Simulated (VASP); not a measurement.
Mo60S119 (a cell with a defect), 179 atoms in the cell. The cell holds a defect, 179 atoms: a = 15.612 Å, b = 16.224 Å, c = 12.083 Å, α = 90.00°, β = 90.00°, γ = 90.00°. 

```yaml
Program: VASP 6.6.1
Task: single point
Functional: PBE
Potentials_or_basis: VASP PAW PBE potentials, release 64 (Mo_sv, S)
Cutoff: 400 eV
k_mesh: 1 × 1 × 1
Occupations: fermi-dirac, width 0.01 eV
Spin: no spin polarisation
Dipole_correction: no
Further_INCAR_settings: LREAL = Auto; ALGO = Normal; EDIFF = 1e-06; NBANDS = 872
```

Potentials or basis: VASP PAW PBE potentials, release 64 (Mo_sv, S).

Command:

```sh
$ cat potpaw_PBE.64/Mo_sv/POTCAR potpaw_PBE.64/S/POTCAR > POTCAR
$ mpirun -np 1 vasp_gam > vasp.out
```

Hardware: 1 × NVIDIA H100 80GB with 1 thread of AMD EPYC 7R13 Processor (Zen 3), with other jobs on the host.

Question: Estimate the wall time of this run.

Answer: Wall time 7.8 min on 1 × NVIDIA H100 80GB with 1 thread of AMD EPYC 7R13 Processor (Zen 3), on a shared host, peak memory 2.4 GiB. Counts: scf iterations 20, k points 1.
